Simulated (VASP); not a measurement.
Set up this calculation in VASP 6.6.1, as the native input.

```
Task                   : single point
Functional             : PBE
Potentials or basis    : VASP PAW PBE potentials, release 64 (W_sv, C)
Cutoff                 : 520 eV
k mesh                 : 4 × 4 × 3
Occupations            : methfessel-paxton, width 0.1 eV
Spin                   : no spin polarisation
Dipole correction      : no
Further INCAR settings : ALGO = Normal; EDIFF = 1e-06; NBANDS = 78
```

The structure of W7C8 (a cell with a defect) lies in POSCAR:

```
W7C8
1.0
    5.8441481200      0.0000000000      0.0000000000
   -2.9220740600      5.0611807400      0.0000000000
    0.0000000000      0.0000000000      5.6926482400
W C
7 8
Direct
   -0.0010804854     -0.0011301884      0.0003152071
   -0.4958725459     -0.5063255333      0.5003157277
    0.0004750715      0.4996488355      0.0003180277
   -0.0114829734      0.4936586937      0.5003155281
    0.4981425427     -0.0026864575      0.0003177287
    0.5041120253      0.0092709512      0.5003153467
    0.4981397958      0.4996439216      0.0003180888
    0.3467825234      0.1728031296      0.2400255298
    0.3467879156      0.1728034143      0.7606338123
    0.3322517664      0.6655370672      0.2641332885
    0.3322514416      0.6655331058      0.7364974150
    0.8249788438      0.1728043307      0.2400231329
    0.8249751278      0.1728050933      0.7606340943
    0.8249824785      0.6509937363      0.2400235917
    0.8249799543      0.6509867650      0.7606321616
```

One way to write it, as run:

INCAR

```
SYSTEM = W7C8
PREC = Accurate
ENCUT = 520
EDIFF = 1E-6
ISMEAR = 1
SIGMA = 0.1
LREAL = .FALSE.
LASPH = .TRUE.
NELM = 120
ALGO = Normal
ISIF = 2
LWAVE = .FALSE.
LCHARG = .FALSE.
GGA = PE
NBANDS = 78
GGA_COMPAT = .FALSE.
```

KPOINTS

```
Automatic mesh
0
G
  4 4 3
  0 0 0
```

Potentials or basis: VASP PAW PBE potentials, release 64 (W_sv, C).

The run is started by

```bash
$ cat potpaw_PBE.64/W_sv/POTCAR potpaw_PBE.64/C/POTCAR > POTCAR
$ mpirun -np 1 vasp_std > vasp.out
```

It gave:

The pressure is -3.1 GPa. The largest force is 0.030 eV/Å. The band gap on the k mesh is zero (bands 65 and 66 overlap by 0.65 eV).

Caveat: the k points lie up to 0.37 Å⁻¹ apart, too coarse for converged energies and pressures of a metal; spin-orbit coupling is left out, which moves the levels of the heavy elements.

Run time: 12 min on 1 thread of Oxide Virtual Turin-like Processor, with other jobs on the host, peak memory 0.39 GiB.
